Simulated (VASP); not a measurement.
A run of VASP 6.6.1:

File POSCAR:

```
Se
1.0
   -2.5225742409      2.5225742409      1.9085060769
    2.5225742409     -2.5225742409      1.9085060769
    2.5225742409      2.5225742409     -1.9085060769
Se
2
Direct
    0.0000000000      0.0000000000      0.0000000000
    0.7500000000      0.2500000000      0.5000000000
```

The input INCAR.step1:

```
PREC = Accurate
ENCUT = 520
ISMEAR = 0
SIGMA = 0.1
LREAL = False
LASPH = True
NELM = 100
NBANDS = 13
GGA = PE
ALGO = Normal
EDIFF = 1E-4
LWAVE = True
LCHARG = False
```

INCAR.step2

```
PREC = Accurate
ENCUT = 520
EDIFF = 1E-7
ISMEAR = 0
SIGMA = 0.1
LREAL = False
LASPH = True
NELM = 100
ALGO = Normal
ISIF = 2
LWAVE = False
LCHARG = False
METAGGA = R2SCAN
LMIXTAU = True
NBANDS = 13
ISTART = 1
```

Contents of KPOINTS:

```
regular mesh
0
Gamma
  18 18 18
```

Potentials or basis: VASP PAW PBE potentials, release 64 (Se).

Command:

```sh
$ cat potpaw_PBE.64/Se/POTCAR > POTCAR
$ cp INCAR.step1 INCAR
$ mpirun -np 1 vasp_std > vasp.out
$ cp INCAR.step2 INCAR
$ mpirun -np 1 vasp_std > vasp.out
```

Hardware: 1 thread of Oxide Virtual Turin-like Processor, on a shared host.

How long does it take, and how much memory?

It took 23 min on 1 thread of Oxide Virtual Turin-like Processor, on a shared host, peak memory 0.33 GiB. Counts: k points 480.
